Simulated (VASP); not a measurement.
# Yb (Fm-3m) in VASP: notebook

Runs on Yb. Level: PBE. Tasks: electric field gradients.

Program: VASP 6.6.1. These are calculated values, not measurements. Logs are shortened: lines on timing, memory, paths and dates and some standing lists are left out, and cuts for length are marked.

**1. The cell of the first run**

The structure is cubic, space group Fm-3m (No. 225). The conventional cell has a = 5.117 Å, b = 5.117 Å, c = 5.117 Å, α = 90.00°, β = 90.00°, γ = 90.00°. Yb (site symmetry m-3m) has 12 Yb at 3.62 Å within 4.8 Å.

**2. Electric field gradients, PBE (volume scaled by 0.9405)**

INCAR reads:

```
SYSTEM = Yb
ALGO = Normal ; EDIFF = 1E-8
ENCUT = 520 ; GGA = PE
ISIF = 2 ; ISMEAR = -1
LASPH = .True. ; LCHARG = .False.
LEFG = .True. ; LREAL = .False.
LWAVE = .False. ; NBANDS = 18
NELM = 80 ; PREC = Accurate
SIGMA = 0.05
```

KPOINTS reads:

```
k-points
0
Gamma
  13 13 13
  0 0 0
```

POSCAR reads:

```
Yb
1.0
    0.0000000000      2.5584252375      2.5584252375
    2.5584252375      0.0000000000      2.5584252375
    2.5584252375      2.5584252375      0.0000000000
Yb
1
Direct
    0.0000000000      0.0000000000      0.0000000000
```

Potentials or basis: VASP PAW PBE potentials, release 64 (Yb).

Launch:

```sh
> cat potpaw_PBE.64/Yb/POTCAR > POTCAR
> mpirun -np 1 vasp_std > vasp.out
```

OUTCAR:

```text
SYSTEM = Yb
   EDIFF = 1E-8
   ENCUT = 520
   GGA = PE
   ISIF = 2
   ISMEAR = -1
   LASPH = .True.
   LREAL = .False.
   NELM = 80
   PREC = Accurate

 ion  position               nearest neighbor table
   1  0.000  0.000  0.000-

  LATTYP: Found a face centered cubic cell.
 ALAT       =     5.1168504750

  Lattice vectors:

 A1 = (   0.0000000000,   2.5584252375,   2.5584252375)
 A2 = (   2.5584252375,   0.0000000000,   2.5584252375)
 A3 = (   2.5584252375,   2.5584252375,   0.0000000000)

Analysis of symmetry for initial positions (statically):
=====================================================================
 Subroutine PRICEL returns:
 Original cell was already a primitive cell.

 Routine SETGRP: Setting up the symmetry group for a
 face centered cubic supercell.

 Subroutine GETGRP returns: Found 48 space group operations
 (whereof 48 operations were pure point group operations)
 out of a pool of 48 trial point group operations.

The static configuration has the point symmetry O_h .

Analysis of symmetry for dynamics (positions and initial velocities):
=====================================================================
 Subroutine PRICEL returns:
 Original cell was already a primitive cell.

 Routine SETGRP: Setting up the symmetry group for a
 face centered cubic supercell.

 Subroutine GETGRP returns: Found 48 space group operations
 (whereof 48 operations were pure point group operations)
 out of a pool of 48 trial point group operations.

The dynamic configuration has the point symmetry O_h .

 Subroutine INISYM returns: Found 48 space group operations
 (whereof 48 operations are pure point group operations),
 and found     1 'primitive' translations

----------------------------------------------------------------------------------------

                                     Primitive cell

  volume of cell :      33.4925

  direct lattice vectors                    reciprocal lattice vectors
     0.000000000  2.558425237  2.558425237    -0.195432719  0.195432719  0.195432719
     2.558425237  0.000000000  2.558425237     0.195432719 -0.195432719  0.195432719
     2.558425237  2.558425237  0.000000000     0.195432719  0.195432719 -0.195432719

  length of vectors
     3.618159669  3.618159669  3.618159669     0.338499398  0.338499398  0.338499398

  position of ions in fractional coordinates (direct lattice)
     0.000000000  0.000000000  0.000000000

  ion indices of the primitive-cell ions
   primitive index   ion index
                 1           1

----------------------------------------------------------------------------------------

 KPOINTS: k-points

Automatic generation of k-mesh.
 Grid dimensions read from file:
 generate k-points for:   13   13   13

 Generating k-lattice:

  Cartesian coordinates                     Fractional coordinates (reciprocal lattice)
    -0.015033286  0.015033286  0.015033286     0.076923077  0.000000000  0.000000000
     0.015033286 -0.015033286  0.015033286     0.000000000  0.076923077  0.000000000
     0.015033286  0.015033286 -0.015033286     0.000000000  0.000000000  0.076923077

  Length of vectors
     0.026038415  0.026038415  0.026038415

  Shift w.r.t. Gamma in fractional coordinates (k-lattice)
     0.000000000  0.000000000  0.000000000

 Subroutine IBZKPT returns following result:
 ===========================================

 Found     84 irreducible k-points:

 Following reciprocal coordinates:
            Coordinates               Weight
  0.000000  0.000000  0.000000      1.000000
  0.076923  0.000000  0.000000      8.000000
  0.153846  0.000000  0.000000      8.000000
  0.230769  0.000000  0.000000      8.000000
  0.307692  0.000000  0.000000      8.000000
  0.384615  0.000000  0.000000      8.000000
[... 16 lines left out ...]
  0.384615  0.153846  0.000000     24.000000
  0.461538  0.153846  0.000000     24.000000
 [... further k-points ...]
   k-points           NKPTS =     84   k-points in BZ     NKDIM =     84   number of bands    NBANDS=     18
   number of dos      NEDOS =    301   number of ions     NIONS =      1
   total plane-waves  NPLWV =  21952
   dimension x,y,z NGX =    28 NGY =   28 NGZ =   28
   dimension x,y,z NGXF=    56 NGYF=   56 NGZF=   56
   ions per type =               1
   NGX,Y,Z   is equivalent  to a cutoff of  12.87, 12.87, 12.87 a.u.
   NGXF,Y,Z  is equivalent  to a cutoff of  25.73, 25.73, 25.73 a.u.
 SYSTEM =  Yb
   PREC   = accura    normal or accurate (medium, high low for compatibility)
   ISTART =      0    job   : 0-new  1-cont  2-samecut
   ICHARG =      2    charge: 1-file 2-atom 10-const
   ISPIN  =      1    spin polarized calculation?
   LNONCOLLINEAR =      F non collinear calculations
   LSORBIT =      F    spin-orbit coupling
   LASPH  =      T    aspherical Exc in radial PAW
   ENCUT  =  520.0 eV  38.22 Ry    6.18 a.u.   6.73  6.73  6.73*2*pi/ulx,y,z
   NELM   =     80;   NELMIN=  2; NELMDL= -5     # of ELM steps
   EDIFF  = 0.1E-07   stopping-criterion for ELM
   LREAL  =      F    real-space projection
   EDIFFG = 0.1E-06   stopping-criterion for IOM
   NSW    =      0    number of steps for IOM
   IBRION =     -1    ionic relax: 0-MD 1-quasi-New 2-CG
   NFREE  =      0    steps in history (QN), initial steepest desc. (CG)
   ISIF   =      2    stress and relaxation
   ISYM   =      2    0-nonsym 1-usesym 2-fastsym
   POTIM  = 0.5000    time-step for ionic-motion
   TEBEG  =    0.0;   TEEND  =   0.0 temperature during run
   PSTRESS=    0.0 pullay stress
   NELECT =      24.0000    total number of electrons
   NUPDOWN=      -1.0000    fix difference up-down
   EMIN   =  10.00;   EMAX   =-10.00  energy-range for DOS
   EFERMI =   0.00;   METHOD = LEGACY
   ISMEAR =    -1;   SIGMA  =   0.05  broadening in eV -4-tet -1-fermi 0-gaus
   EFERMI_NEDOS =   21; number of points for ismear=-14 and -15
   IALGO  =     38    algorithm
   IMIX   =      4    mixing-type and parameters
     AMIX     =   0.40;   BMIX     =  1.00
     AMIX_MAG =   1.60;   BMIX_MAG =  1.00
  volume/ion in A,a.u.               =      33.49       226.02
  Fermi-wavevector in a.u.,A,eV,Ry     =   1.464972  2.768395 29.200029  2.146142
  Thomas-Fermi vector in A             =   2.580884
   LORBIT       =      0    0 simple, 1 ext, 2 COOP (PROOUT), +10 PAW based schemes
   GGA     = PE    functional components
   LHFCALC =     F    Hartree Fock is set to
   AEXX    =    0.0000 exact exchange contribution
   IVDW    =     0    specifies the selected vdW correction
   LEPSILON=     F    determine dielectric tensor
   LRPA    =     F    only Hartree local field effects (RPA)
 non-spin polarized calculation
  energy-cutoff  :      520.00
  volume of cell :       33.49
 maximum number of plane-waves:       918
   NGX = 13   NGY = 13   NGZ = 13

 number of electron      23.9999991 magnetization

 Free energy of the ion-electron system (eV)
  ---------------------------------------------------
  ext. energy  EPLUGINS =         0.00000000
  ---------------------------------------------------
  free energy    TOTEN  =        -3.56574989 eV

  energy without entropy =       -3.55340729  energy(sigma->0) =       -3.55957859

 E-fermi :   1.8292     XC(G=0):  -9.7554

 val. band max:        1.8076187107   @ k =  -0.3077   0.3846   0.1538
 cond. band min:       1.8379181397   @ k =   0.4615   0.4615   0.0000
 fundamental gap:      0.0302994290
 Fermi energy:         1.8292025509

 k-point     1 :       0.0000    0.0000    0.0000
  band No.  band energies     occupation
      1     -49.8615      2.00000
      2     -22.0009      2.00000
      3     -22.0009      2.00000
      4     -22.0009      2.00000
      5      -3.5076      2.00000
      6       1.3048      1.99994
[... 10 lines left out ...]
     17       7.0247      0.00000
     18      11.6457      0.00000

 k-point     2 :       0.0769    0.0000    0.0000
  band No.  band energies     occupation
      1     -49.8602      2.00000
      2     -22.0266      2.00000
      3     -22.0042      2.00000
      4     -22.0042      2.00000
      5      -3.3595      2.00000
      6       1.3061      1.99994
[... 10 lines left out ...]
     17       6.9298      0.00000
     18      12.0025      0.00000

 k-point     3 :       0.1538    0.0000    0.0000
  band No.  band energies     occupation
      1     -49.8566      2.00000
      2     -22.0972      2.00000
      3     -22.0134      2.00000
      4     -22.0134      2.00000
      5      -2.9311      2.00000
      6       1.3105      1.99994
[... 10 lines left out ...]
     17       6.7756      0.00000
     18      12.3875      0.00000

 k-point     4 :       0.2308    0.0000    0.0000
  band No.  band energies     occupation
      1     -49.8514      2.00000
      2     -22.1947      2.00000
      3     -22.0264      2.00000
      4     -22.0264      2.00000
      5      -2.2729      2.00000
      6       1.3199      1.99992
[... 10 lines left out ...]
     17       6.8779      0.00000
     18      11.5101      0.00000

 k-point     5 :       0.3077    0.0000    0.0000
  band No.  band energies     occupation
      1     -49.8459      2.00000
      2     -22.2960      2.00000
      3     -22.0400      2.00000
      4     -22.0400      2.00000
      5      -1.4772      2.00000
      6       1.3349      1.99990
[... 10 lines left out ...]
     17       7.3817      0.00000
     18      10.7480      0.00000

 k-point     6 :       0.3846    0.0000    0.0000
  band No.  band energies     occupation
      1     -49.8414      2.00000
      2     -22.3782      2.00000
      3     -22.0514      2.00000
      4     -22.0514      2.00000
      5      -0.6987      2.00000
      6       1.3439      1.99988
[... 307 lines left out ...]
 k-point    21 :       0.2308    0.1538    0.0000
  band No.  band energies     occupation
      1     -49.8510      2.00000
      2     -22.1575      2.00000
      3     -22.0509      2.00000
      4     -22.0477      2.00000
      5      -2.2504      2.00000
      6       1.3192      1.99993
[... 10 lines left out ...]
     17       7.5056      0.00000
     18      13.1440      0.00000

 k-point    22 :       0.3077    0.1538    0.0000
  band No.  band energies     occupation
      1     -49.8462      2.00000
      2     -22.2405      2.00000
      3     -22.0661      2.00000
      4     -22.0639      2.00000
      5      -1.5601      2.00000
      6       1.3322      1.99990
[... 10 lines left out ...]
     17       7.8558      0.00000
     18      12.1240      0.00000

 k-point    23 :       0.3846    0.1538    0.0000
  band No.  band energies     occupation
      1     -49.8414      2.00000
      2     -22.3192      2.00000
      3     -22.0846      2.00000
      4     -22.0769      2.00000
      5      -0.7622      2.00000
      6       1.3486      1.99987
[... 10 lines left out ...]
     17       8.3920      0.00000
     18      10.9463      0.00000

 k-point    24 :       0.4615    0.1538    0.0000
  band No.  band energies     occupation
      1     -49.8379      2.00000
      2     -22.3757      2.00000
      3     -22.1055      2.00000
      4     -22.0807      2.00000
      5      -0.0149      2.00000
      6       1.3462      1.99987
[... 10 lines left out ...]
     17       8.7768      0.00000
     18       9.8674      0.00000

 [... further k-points ...]

------------------------ aborting loop because EDIFF is reached ----------------------------------------

  FORCE on cell =-STRESS in cart. coord.  units (eV):
  Direction    XX          YY          ZZ          XY          YZ          ZX
  --------------------------------------------------------------------------------------
  -------------------------------------------------------------------------------------
  Total        0.2222651      0.2222651      0.2222651     -0.0000000     -0.0000000      0.0000000
  in kB       10.6324556     10.6324556     10.6324556     -0.0000000     -0.0000000      0.0000000
  external PRESSURE =      10.6324556 kB  Pullay stress =       0.0000000 kB

 VOLUME and BASIS-vectors are now :
 -----------------------------------------------------------------------------
  energy-cutoff  :      520.00
  volume of cell :       33.49
      direct lattice vectors                 reciprocal lattice vectors
     0.000000000  2.558425237  2.558425237    -0.195432719  0.195432719  0.195432719
     2.558425237  0.000000000  2.558425237     0.195432719 -0.195432719  0.195432719
     2.558425237  2.558425237  0.000000000     0.195432719  0.195432719 -0.195432719

 POSITION                                       TOTAL-FORCE (eV/Angst)
 -----------------------------------------------------------------------------------
      0.00000      0.00000      0.00000         0.000000     -0.000000      0.000000
 -----------------------------------------------------------------------------------
    total drift:                               -0.000000     -0.000000     -0.000000

  FREE ENERGIE OF THE ION-ELECTRON SYSTEM (eV)
  ---------------------------------------------------
  free  energy   TOTEN  =        -3.5657498897 eV

  energy  without entropy=       -3.5534072884  energy(sigma->0) =       -3.55957859

 Electric field gradients (V/A^2)
---------------------------------------------------------------------
 ion       V_xx      V_yy      V_zz      V_xy      V_xz      V_yz
---------------------------------------------------------------------
   1      -0.000    -0.000     0.000     0.003     0.003     0.003
---------------------------------------------------------------------

 Electric field gradients after diagonalization (V/A^2)
 (convention: |V_zz| > |V_xx| > |V_yy|)
----------------------------------------------------------------------
 ion       V_xx      V_yy      V_zz     asymmetry (V_yy - V_xx)/ V_zz
----------------------------------------------------------------------
   1      -0.003    -0.003     0.006       0.000
----------------------------------------------------------------------

           NMR quadrupolar parameters

 Cq : quadrupolar parameter    Cq=e*Q*V_zz/h
 eta: asymmetry parameters     (V_yy - V_xx)/ V_zz
 Q  : nuclear electric quadrupole moment in mb (millibarn)
----------------------------------------------------------------------
 ion       Cq(MHz)       eta       Q (mb)
----------------------------------------------------------------------
   1       0.000       0.000       1.000
----------------------------------------------------------------------
```

Wall time 2.6 min (1 thread of Intel Xeon Platinum 8259CL at 2.50GHz (Skylake/Cascade Lake), shared host); peak memory 0.21 GiB.

Results:

```yaml
Free_energy: -3.5657 eV
Pressure: 1.1 GPa
Band_gap_on_the_k_mesh: 0.03 eV, indirect (least direct gap 0.17 eV)
```

Caveat: without QUAD_EFG the Cq values of the log hold for a quadrupole moment of 1 mb, not for the nuclei; spin-orbit coupling is left out, which moves the levels of the heavy elements. Spin polarisation is off, so any magnetic state and its effect on volume and gap are missing.

[end of part 1 of 3]
